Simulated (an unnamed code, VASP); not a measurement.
## AlN in VASP and in the unnamed code

```
Al N
1.0
     3.27571    0.00000    0.00000
    -1.63786    2.83685    0.00000
     0.00000    0.00000    4.10049
Al N
2 2
Direct
  0.33333 0.66667 0.00000
  0.66667 0.33333 0.50000
  0.33333 0.66667 0.50000
  0.66667 0.33333 0.00000
```

Alike in both runs: functional LDA; k mesh 9 × 9 × 6; occupations gaussian, width 0.02 eV; no spin polarisation.

The unnamed code relaxed the structure, and its values are those at the end. VASP's run is a single point on that final structure, the one shown.

|  | VASP | unnamed code |
| --- | --- | --- |
| version | VASP 6.6.1 | unnamed code |
| potentials or method | VASP PAW LDA potentials, release 64 (Al, N), cutoff 600 eV | scalar-relativistic, plane waves, PAW |
| valence electrons in the cell | 16 | 16 |

```csv
,VASP,unnamed code,unnamed code less VASP
gap on the k mesh at the Fermi level (eV),3.63,3.62,-0.010
least direct gap on the mesh (eV),3.63,3.62,-0.010
pressure (GPa),0.5,0.0,-0.54
```

LDA's correlation is that of Perdew and Zunger in VASP and of Perdew and Wang (1992) in the unnamed code.

How long it took:

- unnamed code: 0.47 s of wall time on 4 threads of an AMD EPYC 9R45 (Zen 5), started by `dft run input.yaml --threads 4 --pin off --max-ram 10240MiB --backend cpu --events-out ev --progress --plain --runs-dir out`.

Each run was timed once on a host shared with other jobs, which can slow it. The unnamed code's time covers its whole relaxation, of 2 steps. The unnamed code was a development build.
